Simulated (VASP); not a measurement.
Here is a VASP 6.6.1 calculation.

File INCAR:

```
PREC = Accurate ; ENCUT = 600
EDIFF = 1E-6 ; ISMEAR = 0
SIGMA = 0.2 ; LREAL = False
LASPH = True ; NELM = 120
ALGO = Normal ; ISIF = 2
LWAVE = False ; LCHARG = True
GGA = PE ; LELF = True
LVHAR = True ; NBANDS = 29
GGA_COMPAT = False
```

KPOINTS

```
Automatic mesh
0
Gamma
  5 5 2
```

File POSCAR:

```
Ta2B2C3
1.0
    3.3594469825      0.0000000000      0.0000000000
   -1.6797234912      2.9093664295      0.0000000000
    0.0000000000      0.0000000000      6.3659665077
Ta B C
2 2 3
Direct
    0.0000000000      0.0000000000      0.2497903284
    0.0000000000      0.0000000000      0.7502096716
    0.3333333333      0.6666666667      0.0000000000
    0.6666666667      0.3333333333      0.0000000000
    0.5000000000      0.0000000000      0.5000000000
    0.0000000000      0.5000000000      0.5000000000
    0.5000000000      0.5000000000      0.5000000000
```

Potentials or basis: VASP PAW PBE potentials, release 64 (Ta_pv, B, C).

Command:

```bash
$ cat potpaw_PBE.64/Ta_pv/POTCAR potpaw_PBE.64/B/POTCAR potpaw_PBE.64/C/POTCAR > POTCAR
$ mpirun -np 1 vasp_std > vasp.out
```

(1) Estimate the band gap on the k mesh.

(2) Predict the pressure.

Answers

(1) zero (bands 20 and 21 overlap by 1.18 eV).

(2) 0.5 GPa.

Caveat: the k points lie up to 0.49 Å⁻¹ apart, too coarse for converged energies and pressures of a metal; spin-orbit coupling is left out, which moves the levels of the heavy elements.

The PBE single point behind this (7 atoms in its input) needed 26 s of wall time on one MPI rank of Intel Xeon 8481C. The host was shared with other jobs.
